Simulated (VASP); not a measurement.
# TaC (Fm-3m) in VASP: further runs, part 2 of 2

VASP 6.6.1. Earlier steps stand in the parts before.

## 4. Single point, PBEsol

This run uses another cell than the first one, of 10.77 Å³/atom.

INCAR

```
SYSTEM = TaC
  PREC = Accurate
  ENCUT = 600
  EDIFF = 1E-6
  ISMEAR = -1
  SIGMA = 0.05
  LREAL = .False.
  LASPH = .True.
  NELM = 120
  ALGO = Normal
  ISIF = 2
  LWAVE = .False.
  LCHARG = .False.
  GGA = PS
  NBANDS = 14
  GGA_COMPAT = .False.
```

KPOINTS

```
Automatic mesh
0
Gamma
  10 10 10
  0 0 0
```

POSCAR

```
TaC
1.0
    0.0000000000      2.2080800874      2.2080800874
    2.2080800874      0.0000000000      2.2080800874
    2.2080800874      2.2080800874      0.0000000000
Ta C
1 1
Direct
    0.0000000000      0.0000000000      0.0000000000
    0.5000000000      0.5000000000      0.5000000000
```

Potentials or basis: VASP PAW PBE potentials, release 64 (Ta_pv, C).

On the command line:

```console
$ cat potpaw_PBE.64/Ta_pv/POTCAR potpaw_PBE.64/C/POTCAR > POTCAR
$ mpirun -np 1 vasp_std > vasp.out
```

OUTCAR:

```text
SYSTEM = TaC
   PREC = Accurate
   ENCUT = 600
   EDIFF = 1E-6
   ISMEAR = -1
   LREAL = .False.
   LASPH = .True.
   NELM = 120
   ISIF = 2
   GGA = PS

 ion  position               nearest neighbor table
   1  0.000  0.000  0.000-   2 2.21   2 2.21   2 2.21   2 2.21   2 2.21   2 2.21
   2  0.500  0.500  0.500-   1 2.21   1 2.21   1 2.21   1 2.21   1 2.21   1 2.21

  LATTYP: Found a face centered cubic cell.
 ALAT       =     4.4161601748

  Lattice vectors:

 A1 = (   0.0000000000,   2.2080800874,   2.2080800874)
 A2 = (   2.2080800874,   0.0000000000,   2.2080800874)
 A3 = (   2.2080800874,   2.2080800874,   0.0000000000)

Analysis of symmetry for initial positions (statically):
=====================================================================
 Subroutine PRICEL returns:
 Original cell was already a primitive cell.

 Routine SETGRP: Setting up the symmetry group for a
 face centered cubic supercell.

 Subroutine GETGRP returns: Found 48 space group operations
 (whereof 48 operations were pure point group operations)
 out of a pool of 48 trial point group operations.

The static configuration has the point symmetry O_h .

[... 174 lines left out ...]
      6       7.1020      2.00000
      7       7.1020      2.00000
      8       8.0550      1.99908
      9       8.0550      1.99908
     10       8.0550      1.99908
     11       9.1794      0.00000
     12       9.1794      0.00000
     13      15.4334      0.00000
     14      18.5475      0.00000
[... 377 lines left out ...]
      1     -26.9857      2.00000
      2     -26.6390      2.00000
      3     -26.6145      2.00000
      4      -4.0306      2.00000
      5       2.3988      2.00000
      6       4.0244      2.00000
      7       5.7756      2.00000
      8       6.6516      2.00000
      9      11.3592      0.00000
     10      12.6880      0.00000
     11      12.9172      0.00000
     12      16.0774      0.00000
     13      19.1889      0.00000
     14      20.8436      0.00000

 [... further k-points ...]

------------------------ aborting loop because EDIFF is reached ----------------------------------------

  FORCE on cell =-STRESS in cart. coord.  units (eV):
  Direction    XX          YY          ZZ          XY          YZ          ZX
  --------------------------------------------------------------------------------------
  -------------------------------------------------------------------------------------
  Total        0.8616919      0.8616919      0.8616919     -0.0000000     -0.0000000      0.0000000
  in kB       64.1192065     64.1192065     64.1192065     -0.0000000     -0.0000000      0.0000000
  external PRESSURE =      64.1192065 kB  Pullay stress =       0.0000000 kB

 VOLUME and BASIS-vectors are now :
 -----------------------------------------------------------------------------
  energy-cutoff  :      600.00
  volume of cell :       21.53
      direct lattice vectors                 reciprocal lattice vectors
     0.000000000  2.208080087  2.208080087    -0.226441062  0.226441062  0.226441062
     2.208080087  0.000000000  2.208080087     0.226441062 -0.226441062  0.226441062
     2.208080087  2.208080087  0.000000000     0.226441062  0.226441062 -0.226441062

 POSITION                                       TOTAL-FORCE (eV/Angst)
 -----------------------------------------------------------------------------------
      0.00000      0.00000      0.00000        -0.000000     -0.000000     -0.000000
      2.20808      2.20808      2.20808         0.000000      0.000000      0.000000
 -----------------------------------------------------------------------------------
    total drift:                                0.000000      0.000000      0.000000

  FREE ENERGIE OF THE ION-ELECTRON SYSTEM (eV)
  ---------------------------------------------------
  free  energy   TOTEN  =       -23.5270864714 eV

  energy  without entropy=      -23.5248804848  energy(sigma->0) =      -23.52598348
```

OSZICAR:

```text
N       E                     dE             d eps       ncg     rms          rms(c)
DAV:   1     0.877929464513E+02    0.87793E+02   -0.86337E+03  1316   0.118E+03
DAV:   2    -0.239274637685E+02   -0.11172E+03   -0.10662E+03  1616   0.309E+02
DAV:   3    -0.267470672717E+02   -0.28196E+01   -0.28026E+01  1592   0.441E+01
DAV:   4    -0.267633487951E+02   -0.16282E-01   -0.16278E-01  1496   0.363E+00
DAV:   5    -0.267634256426E+02   -0.76848E-04   -0.76846E-04  1520   0.240E-01    0.260E+01
DAV:   6    -0.235894723717E+02    0.31740E+01   -0.65301E+00  1544   0.241E+01    0.978E+00
DAV:   7    -0.235605208572E+02    0.28952E-01   -0.44786E-01  1688   0.474E+00    0.633E+00
DAV:   8    -0.235330934286E+02    0.27427E-01   -0.10074E-01  1580   0.232E+00    0.140E+00
DAV:   9    -0.235271447991E+02    0.59486E-02   -0.13279E-02  1478   0.747E-01    0.121E-01
DAV:  10    -0.235271026778E+02    0.42121E-04   -0.71166E-04  1808   0.303E-01    0.319E-02
DAV:  11    -0.235270867519E+02    0.15926E-04   -0.37073E-05  1438   0.621E-02    0.707E-03
DAV:  12    -0.235270864714E+02    0.28049E-06   -0.33765E-06  1626   0.164E-02
   1 F= -.23527086E+02 E0= -.23525983E+02  d E =-.220599E-02
```

It took 27 s on 1 thread of AMD EPYC 7R13 (Zen 3), shared host; peak memory 0.14 GiB.

What came out:

- Free energy: -23.5271 eV
- Pressure: 6.4 GPa
- Band gap on the k mesh: zero (an odd number of electrons rules out a gap without spin polarisation)

Levels at points of the mesh, in eV from the Fermi level:
```tsv
k point	band 4	band 5	band 6	band 7	band 8	band 9	band 10	band 11	band 12	band 13
(0.00, 0.00, 0.00)	-14.90	-1.34	-1.34	-1.34	-0.38	-0.38	-0.38	0.74	0.74	6.99
(0.50, 0.00, 0.00)	-10.22	-8.87	-5.56	-5.56	2.90	2.90	3.92	5.55	10.40	10.40
(0.50, 0.50, 0.00)	-12.76	-4.67	-4.54	-1.67	-1.67	2.79	4.34	4.34	7.22	8.62
```

Caveat: the cell stands under pressure; the PAW data sets were made with another functional, which shifts forces and pressure a little; spin-orbit coupling is left out, which moves the levels of the heavy elements; an odd number of electrons without spin polarisation forces a metal; a magnetic or distorted state may lie lower.

## 5. Single point, PBEsol

This run uses another cell than the first one, of 10.99 Å³/atom.

INCAR

```
PREC = Accurate
ENCUT = 600
EDIFF = 1E-6
ISMEAR = -1
SIGMA = 0.05
LREAL = False
LASPH = True
NELM = 120
ALGO = Normal
ISIF = 2
LWAVE = False
LCHARG = False
GGA = PS
NBANDS = 14
GGA_COMPAT = False
```

KPOINTS

```
Automatic mesh
0
Gamma
  10 10 10
```

POSCAR

```
TaC
1.0
    0.0000000000      2.2230000000      2.2230000000
    2.2230000000      0.0000000000      2.2230000000
    2.2230000000      2.2230000000      0.0000000000
Ta C
1 1
Direct
    0.0000000000      0.0000000000      0.0000000000
    0.5000000000      0.5000000000      0.5000000000
```

On the command line:

```console
$ cat potpaw_PBE.64/Ta_pv/POTCAR potpaw_PBE.64/C/POTCAR > POTCAR
$ mpirun -np 1 vasp_std > vasp.out
```

Wall time 36 s (1 thread of AMD EPYC 7R13 (Zen 3), shared host); peak memory 0.14 GiB.

Results (log left out):

```
Free energy            : -23.5351 eV
Pressure               : -0.8 GPa
Band gap on the k mesh : zero (an odd number of electrons rules out a gap without spin polarisation)
```

Levels at points of the mesh, in eV from the Fermi level:
| k point | band 5 | band 6 | band 7 | band 8 | band 9 | band 10 | band 11 | band 12 |
| --- | --- | --- | --- | --- | --- | --- | --- | --- |
| (0.00, 0.00, 0.00) | -1.30 | -1.30 | -1.30 | -0.38 | -0.38 | -0.38 | 0.71 | 0.71 |
| (0.50, 0.00, 0.00) | -8.73 | -5.45 | -5.45 | 2.81 | 2.81 | 3.81 | 5.47 | 10.14 |
| (0.50, 0.50, 0.00) | -4.55 | -4.54 | -1.67 | -1.67 | 2.70 | 4.21 | 4.21 | 6.98 |

Caveat: the PAW data sets were made with another functional, which shifts forces and pressure a little; spin-orbit coupling is left out, which moves the levels of the heavy elements; an odd number of electrons without spin polarisation forces a metal; a magnetic or distorted state may lie lower.

## 6. Single point, PBEsol

This run uses another cell than the first one, of 11.21 Å³/atom.

INCAR is that of step 5.

KPOINTS is that of step 5.

POSCAR

```
TaC
1.0
    0.0000000000      2.2377222834      2.2377222834
    2.2377222834      0.0000000000      2.2377222834
    2.2377222834      2.2377222834      0.0000000000
Ta C
1 1
Direct
    0.0000000000      0.0000000000      0.0000000000
    0.5000000000      0.5000000000      0.5000000000
```

Potentials or basis: VASP PAW PBE potentials, release 64 (Ta_pv, C).

On the command line:

```console
$ cat potpaw_PBE.64/Ta_pv/POTCAR potpaw_PBE.64/C/POTCAR > POTCAR
$ mpirun -np 1 vasp_std > vasp.out
```

It took 28 s on 1 thread of AMD EPYC 7R13 (Zen 3), shared host; peak memory 0.14 GiB.

Results (log left out):

```
Free energy            : -23.5242 eV
Pressure               : -7.3 GPa
Band gap on the k mesh : zero (an odd number of electrons rules out a gap without spin polarisation)
```

Levels at points of the mesh, in eV from the Fermi level:
```
           k point  band 5  band 6  band 7  band 8  band 9  band 10  band 11  band 12
(0.00, 0.00, 0.00)   -1.27   -1.27   -1.27   -0.37   -0.37    -0.37     0.69     0.69
(0.50, 0.00, 0.00)   -8.60   -5.34   -5.34    2.73    2.73     3.69     5.40     9.89
(0.50, 0.50, 0.00)   -4.54   -4.44   -1.67   -1.67    2.61     4.08     4.08     6.74
```

Caveat: the cell stands under tension; the PAW data sets were made with another functional, which shifts forces and pressure a little; spin-orbit coupling is left out, which moves the levels of the heavy elements; an odd number of electrons without spin polarisation forces a metal; a magnetic or distorted state may lie lower.

## 7. The runs side by side

| cell | gap on the mesh (eV) | pressure (GPa) |
| --- | --- | --- |
| a = 3.080 Å, angles 60.0°, 2 atoms | none | 23.3 |
| a = 3.101 Å, angles 60.0°, 2 atoms | none | 14.4 |
| a = 3.123 Å, angles 60.0°, 2 atoms | none | 6.4 |
| a = 3.144 Å, angles 60.0°, 2 atoms | none | -0.8 |
| a = 3.165 Å, angles 60.0°, 2 atoms | none | -7.3 |

Alike in all rows: task single point; level PBEsol; potentials or basis VASP PAW PBE potentials, release 64 (Ta_pv, C); no spin polarisation; k mesh 10 × 10 × 10; cutoff (eV) 600; smearing fermi-dirac 0.05 eV.

Caveats: the PAW data sets were made with another functional, which shifts forces and pressure a little; spin-orbit coupling is left out, which moves the levels of the heavy elements; an odd number of electrons without spin polarisation forces a metal; a magnetic or distorted state may lie lower; the cell stands under pressure (at least some runs); the cell stands under tension (at least some runs).

Absolute energies hang on the potentials; compare differences alone.
